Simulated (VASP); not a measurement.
# WSeS in VASP: single point with PBEsol+D4

Aim: the single point of WSeS with PBEsol+D4.

Program: VASP 6.6.1. These are calculated values, not measurements. Logs are shortened: lines on timing, memory, paths and dates and some standing lists are left out, and cuts for length are marked.

### Step 1. The cell of the first run

The cell holds a slab with vacuum, 3 atoms: a = 3.185 Å, b = 3.185 Å, c = 24.600 Å, α = 90.00°, β = 90.00°, γ = 120.00°.

### Step 2. Single point, PBEsol+D4

Contents of INCAR:

```
PREC     = Accurate       # precision mode
ENCUT    = 400            # plane-wave cutoff, eV
EDIFF    = 1E-6           # SCF threshold, eV
ISMEAR   = 0              # smearing method
SIGMA    = 0.04           # smearing width, eV
LREAL    = F              # projectors in reciprocal space
LASPH    = T              # aspherical terms in the spheres
NELM     = 120            # most SCF steps
ALGO     = Normal         # electronic algorithm
ISIF     = 2              # what is computed and relaxed
LWAVE    = F              # write WAVECAR
LCHARG   = F              # write CHGCAR
LDIPOL   = T            
IDIPOL   = 3            
DIPOL    = 0.5 0.5 0.624
GGA      = PS             # functional
IVDW     = 13             # dispersion correction
NBANDS   = 20             # bands
GGA_COMPAT= F            
NELMDL   = -8
```

Contents of KPOINTS:

```
regular mesh
0
Gamma
  12 12 1
```

Contents of POSCAR:

```
WSeS
1.0
    3.1854286132      0.0000000000      0.0000000000
   -1.5927143066      2.7586621010      0.0000000000
    0.0000000000      0.0000000000     24.6000000000
S W Se
1 1 1
Direct
    0.3333333333      0.6666666667      0.5590089072
    0.6666666667      0.3333333333      0.6216004217
    0.3333333333      0.6666666667      0.6911681977
```

Potentials or basis: VASP PAW PBE potentials, release 64 (S, W_sv, Se).

Run with:

```bash
$ cat potpaw_PBE.64/S/POTCAR potpaw_PBE.64/W_sv/POTCAR potpaw_PBE.64/Se/POTCAR > POTCAR
$ mpirun -np 1 vasp_std > vasp.out
```

OUTCAR:

```text
PREC = Accurate
   ENCUT = 400
   EDIFF = 1E-6
   ISMEAR = 0
   LREAL = F
   LASPH = T
   NELM = 120
   ISIF = 2
   GGA = PS
   IVDW = 13
   NELMDL = -8

 ion  position               nearest neighbor table
   1  0.333  0.667  0.559-   2 2.40   2 2.40   2 2.40
   2  0.667  0.333  0.622-   1 2.40   1 2.40   1 2.40   3 2.51   3 2.51   3 2.51
   3  0.333  0.667  0.691-   2 2.51   2 2.51   2 2.51

  LATTYP: Found a hexagonal cell.
 ALAT       =     3.1854286132
 C/A-ratio  =     7.7226656087

  Lattice vectors:

 A1 = (   3.1854286132,   0.0000000000,   0.0000000000)
 A2 = (  -1.5927143066,   2.7586621010,   0.0000000000)
 A3 = (   0.0000000000,   0.0000000000,  24.6000000000)

Analysis of symmetry for initial positions (statically):
=====================================================================
 Subroutine PRICEL returns:
 Original cell was already a primitive cell.

 Routine SETGRP: Setting up the symmetry group for a
 hexagonal supercell.

 Subroutine GETGRP returns: Found  6 space group operations
 (whereof  6 operations were pure point group operations)
 out of a pool of 24 trial point group operations.

The static configuration has the point symmetry C_3v.

Analysis of symmetry for dynamics (positions and initial velocities):
=====================================================================
 Subroutine PRICEL returns:
 Original cell was already a primitive cell.

 Routine SETGRP: Setting up the symmetry group for a
 hexagonal supercell.

 Subroutine GETGRP returns: Found  6 space group operations
 (whereof  6 operations were pure point group operations)
 out of a pool of 24 trial point group operations.

The dynamic configuration has the point symmetry C_3v.

 Subroutine INISYM returns: Found  6 space group operations
 (whereof  6 operations are pure point group operations),
 and found     1 'primitive' translations

----------------------------------------------------------------------------------------

                                     Primitive cell

  volume of cell :     216.1730

  direct lattice vectors                    reciprocal lattice vectors
     3.185428613  0.000000000  0.000000000     0.313929496  0.181247279  0.000000000
    -1.592714307  2.758662101  0.000000000     0.000000000  0.362494558  0.000000000
     0.000000000  0.000000000 24.600000000     0.000000000  0.000000000  0.040650407

  length of vectors
     3.185428613  3.185428613 24.600000000     0.362494558  0.362494558  0.040650407

  position of ions in fractional coordinates (direct lattice)
     0.333333333  0.666666667  0.559008907
     0.666666667  0.333333333  0.621600422
     0.333333333  0.666666667  0.691168198

  ion indices of the primitive-cell ions
   primitive index   ion index
                 1           1
                 2           2
                 3           3

----------------------------------------------------------------------------------------

 KPOINTS: regular mesh

Automatic generation of k-mesh.
 Grid dimensions read from file:
 generate k-points for:   12   12    1

 Generating k-lattice:

  Cartesian coordinates                     Fractional coordinates (reciprocal lattice)
     0.026160791  0.015103940  0.000000000     0.083333333  0.000000000  0.000000000
     0.000000000  0.030207880  0.000000000     0.000000000  0.083333333  0.000000000
     0.000000000  0.000000000  0.040650407     0.000000000  0.000000000  1.000000000

  Length of vectors
     0.030207880  0.030207880  0.040650407

  Shift w.r.t. Gamma in fractional coordinates (k-lattice)
     0.000000000  0.000000000  0.000000000

 Subroutine IBZKPT returns following result:
 ===========================================

 Found     19 irreducible k-points:

 Following reciprocal coordinates:
            Coordinates               Weight
  0.000000  0.000000  0.000000      1.000000
  0.083333  0.000000  0.000000      6.000000
  0.166667  0.000000  0.000000      6.000000
  0.250000  0.000000  0.000000      6.000000
  0.333333  0.000000  0.000000      6.000000
  0.416667 -0.000000  0.000000      6.000000
[... 11 lines left out ...]
  0.333333  0.250000  0.000000     12.000000
  0.333333  0.333333  0.000000      2.000000
   k-points           NKPTS =     19   k-points in BZ     NKDIM =     19   number of bands    NBANDS=     20
   number of dos      NEDOS =    301   number of ions     NIONS =      3
   total plane-waves  NPLWV =  92160
   dimension x,y,z NGX =    24 NGY =   24 NGZ =  160
   dimension x,y,z NGXF=    48 NGYF=   48 NGZF=  320
   ions per type =               1   1   1
   NGX,Y,Z   is equivalent  to a cutoff of  12.53, 12.53, 10.81 a.u.
   NGXF,Y,Z  is equivalent  to a cutoff of  25.05, 25.05, 21.63 a.u.
 SYSTEM =  unknown system
   PREC   = accura    normal or accurate (medium, high low for compatibility)
   ISTART =      0    job   : 0-new  1-cont  2-samecut
   ICHARG =      2    charge: 1-file 2-atom 10-const
   ISPIN  =      1    spin polarized calculation?
   LNONCOLLINEAR =      F non collinear calculations
   LSORBIT =      F    spin-orbit coupling
   LASPH  =      T    aspherical Exc in radial PAW
   ENCUT  =  400.0 eV  29.40 Ry    5.42 a.u.   5.19  5.19 40.12*2*pi/ulx,y,z
   NELM   =    120;   NELMIN=  2; NELMDL= -8     # of ELM steps
   EDIFF  = 0.1E-05   stopping-criterion for ELM
   LREAL  =      F    real-space projection
   EDIFFG = 0.1E-04   stopping-criterion for IOM
   NSW    =      0    number of steps for IOM
   IBRION =     -1    ionic relax: 0-MD 1-quasi-New 2-CG
   NFREE  =      0    steps in history (QN), initial steepest desc. (CG)
   ISIF   =      2    stress and relaxation
   ISYM   =      2    0-nonsym 1-usesym 2-fastsym
   POTIM  = 0.5000    time-step for ionic-motion
   TEBEG  =    0.0;   TEEND  =   0.0 temperature during run
   PSTRESS=    0.0 pullay stress
   NELECT =      26.0000    total number of electrons
   NUPDOWN=      -1.0000    fix difference up-down
   EMIN   =  10.00;   EMAX   =-10.00  energy-range for DOS
   EFERMI =   0.00;   METHOD = LEGACY
   ISMEAR =     0;   SIGMA  =   0.04  broadening in eV -4-tet -1-fermi 0-gaus
   EFERMI_NEDOS =   21; number of points for ismear=-14 and -15
   IALGO  =     38    algorithm
   IMIX   =      4    mixing-type and parameters
     AMIX     =   0.40;   BMIX     =  1.00
     AMIX_MAG =   1.60;   BMIX_MAG =  1.00
  volume/ion in A,a.u.               =      72.06       486.27
  Fermi-wavevector in a.u.,A,eV,Ry     =   0.808101  1.527089  8.884967  0.653027
  Thomas-Fermi vector in A             =   1.916843
   LORBIT       =      0    0 simple, 1 ext, 2 COOP (PROOUT), +10 PAW based schemes
   GGA     = PS    functional components
   LHFCALC =     F    Hartree Fock is set to
   AEXX    =    0.0000 exact exchange contribution
   IVDW    =    13    specifies the selected vdW correction
   LEPSILON=     F    determine dielectric tensor
   LRPA    =     F    only Hartree local field effects (RPA)
 non-spin polarized calculation
 Gauss-broadening in eV      SIGMA  =   0.04
  energy-cutoff  :      400.00
  volume of cell :      216.17
 maximum number of plane-waves:      3954
 NGX is ok and might be reduce to    24
   NGX = 11   NGY = 11   NGZ = 81

 dipolmoment           0.000000      0.000000      0.000019 electrons x Angstroem

 number of electron      26.0000002 magnetization

 dipolmoment           0.000000      0.000000     -0.033151 electrons x Angstroem

 Free energy of the ion-electron system (eV)
  ---------------------------------------------------
  ext. energy  EPLUGINS =         0.00000000
  ---------------------------------------------------
  free energy    TOTEN  =       -24.20739123 eV

  energy without entropy =      -24.20739123  energy(sigma->0) =      -24.20739123

 E-fermi :  -2.0437     XC(G=0):  -3.2648

 val. band max:       -2.3554855492   @ k =   0.3333   0.3333   0.0000
 cond. band min:      -0.5551858777   @ k =   0.1667   0.1667   0.0000
 fundamental gap:      1.8002996714
 Fermi energy:        -2.0437127936

 k-point     1 :       0.0000    0.0000    0.0000
  band No.  band energies     occupation
      1     -76.2214      2.00000
      2     -40.5129      2.00000
      3     -40.3139      2.00000
      4     -40.3139      2.00000
      5     -17.3544      2.00000
      6     -15.7766      2.00000
[... 12 lines left out ...]
     19       2.9344      0.00000
     20       3.0887      0.00000

 k-point     2 :       0.0833    0.0000    0.0000
  band No.  band energies     occupation
      1     -76.2202      2.00000
      2     -40.5087      2.00000
      3     -40.3367      2.00000
      4     -40.3192      2.00000
      5     -17.2371      2.00000
      6     -15.7230      2.00000
[... 12 lines left out ...]
     19       3.1903      0.00000
     20       3.2356      0.00000

 k-point     3 :       0.1667    0.0000    0.0000
  band No.  band energies     occupation
      1     -76.2172      2.00000
      2     -40.4971      2.00000
      3     -40.3985      2.00000
      4     -40.3336      2.00000
      5     -16.9009      2.00000
      6     -15.5705      2.00000
[... 12 lines left out ...]
     19       3.6216      0.00000
     20       3.6744      0.00000

 k-point     4 :       0.2500    0.0000    0.0000
  band No.  band energies     occupation
      1     -76.2130      2.00000
      2     -40.4825      2.00000
      3     -40.4807      2.00000
      4     -40.3532      2.00000
      5     -16.3943      2.00000
      6     -15.3448      2.00000
[... 12 lines left out ...]
     19       4.1989      0.00000
     20       4.3259      0.00000

 k-point     5 :       0.3333    0.0000    0.0000
  band No.  band energies     occupation
      1     -76.2088      2.00000
      2     -40.5642      2.00000
      3     -40.4654      2.00000
      4     -40.3728      2.00000
      5     -15.8085      2.00000
      6     -15.0934      2.00000
[... 12 lines left out ...]
     19       4.5314      0.00000
     20       4.9180      0.00000

 k-point     6 :       0.4167   -0.0000    0.0000
  band No.  band energies     occupation
      1     -76.2058      2.00000
      2     -40.6236      2.00000
      3     -40.4537      2.00000
      4     -40.3870      2.00000
      5     -15.3016      2.00000
      6     -14.8859      2.00000
[... 12 lines left out ...]
     19       4.8180      0.00000
     20       5.0976      0.00000

 k-point     7 :       0.5000    0.0000    0.0000
  band No.  band energies     occupation
      1     -76.2046      2.00000
      2     -40.6452      2.00000
      3     -40.4494      2.00000
      4     -40.3922      2.00000
      5     -15.0931      2.00000
      6     -14.8012      2.00000
[... 12 lines left out ...]
     19       5.0493      0.00000
     20       5.2483      0.00000
[... 162 lines left out ...]
 k-point    15 :       0.3333    0.1667    0.0000
  band No.  band energies     occupation
      1     -76.2046      2.00000
      2     -40.6039      2.00000
      3     -40.4495      2.00000
      4     -40.4351      2.00000
      5     -15.1254      2.00000
      6     -14.7897      2.00000
[... 12 lines left out ...]
     19       5.4980      0.00000
     20       6.0632      0.00000

 k-point    16 :       0.4167    0.1667    0.0000
  band No.  band energies     occupation
      1     -76.2037      2.00000
      2     -40.6182      2.00000
      3     -40.4458      2.00000
      4     -40.4441      2.00000
      5     -14.9436      2.00000
      6     -14.7081      2.00000
[... 12 lines left out ...]
     19       5.9919      0.00000
     20       6.5283      0.00000

 k-point    17 :       0.2500    0.2500    0.0000
  band No.  band energies     occupation
      1     -76.2046      2.00000
      2     -40.5842      2.00000
      3     -40.4552      2.00000
      4     -40.4495      2.00000
      5     -15.1359      2.00000
      6     -14.7858      2.00000
[... 12 lines left out ...]
     19       5.5080      0.00000
     20       5.8471      0.00000

 k-point    18 :       0.3333    0.2500    0.0000
  band No.  band energies     occupation
      1     -76.2031      2.00000
      2     -40.5882      2.00000
      3     -40.4886      2.00000
      4     -40.4436      2.00000
      5     -14.8574      2.00000
      6     -14.6511      2.00000
[... 12 lines left out ...]
     19       5.2236      0.00000
     20       6.5387      0.00000

 k-point    19 :       0.3333    0.3333    0.0000
  band No.  band energies     occupation
      1     -76.2025      2.00000
      2     -40.5618      2.00000
      3     -40.5289      2.00000
      4     -40.4415      2.00000
      5     -14.7601      2.00000
      6     -14.5928      2.00000
[... 12 lines left out ...]
     19       4.6098      0.00000
     20       6.8211      0.00000

------------------------ aborting loop because EDIFF is reached ----------------------------------------

 vacuum level on the upper side and lower side of the slab       (xc-potential included)        -0.345         0.324

  DFT-D4 for vdW energy calculation

  Edisp (eV):   -0.55670

  FORCE on cell =-STRESS in cart. coord.  units (eV):
  Direction    XX          YY          ZZ          XY          YZ          ZX
  --------------------------------------------------------------------------------------
  -------------------------------------------------------------------------------------
  Total       0.21033     0.21033     0.12897     0.00000     0.00000     0.00000
  in kB       1.55885     1.55885     0.95584     0.00000     0.00000     0.00000
  external pressure =        1.36 kB  Pullay stress =        0.00 kB

 VOLUME and BASIS-vectors are now :
 -----------------------------------------------------------------------------
  energy-cutoff  :      400.00
  volume of cell :      216.17
      direct lattice vectors                 reciprocal lattice vectors
     3.185428613  0.000000000  0.000000000     0.313929496  0.181247279  0.000000000
    -1.592714307  2.758662101  0.000000000     0.000000000  0.362494558  0.000000000
     0.000000000  0.000000000 24.600000000     0.000000000  0.000000000  0.040650407

 POSITION                                       TOTAL-FORCE (eV/Angst)
 -----------------------------------------------------------------------------------
     -0.00000      1.83911     13.75162        -0.000000      0.000000     -0.013287
      1.59271      0.91955     15.29137         0.000000      0.000000     -0.061433
     -0.00000      1.83911     17.00274        -0.000000      0.000000      0.074720
 -----------------------------------------------------------------------------------
    total drift:                                0.000000      0.000000      0.000204

  FREE ENERGIE OF THE ION-ELECTRON SYSTEM (eV)
  ---------------------------------------------------
  free  energy   TOTEN  =       -24.7640898776 eV

  energy  without entropy=      -24.7640898776  energy(sigma->0) =      -24.76408988

 vacuum level on the upper side and lower side of the slab         2.659         3.351
```

Wall time 2 min (1 thread of Intel Xeon 8481C, shared host); peak memory 0.32 GiB.

What came out:

```
Free energy                : -24.7641 eV
Largest force              : 0.075 eV/Å
Band gap on the k mesh     : 1.80 eV (least direct gap 1.92 eV)
Dispersion energy per atom : -0.186 eV
```

Forces on the atoms (eV/Å):
```
S    0.000  0.000 -0.013
W    0.000  0.000 -0.061
Se   0.000  0.000  0.075
```

Caveat: the PAW data sets were made with another functional, which shifts forces and pressure a little; spin-orbit coupling is left out, which moves the levels of the heavy elements.
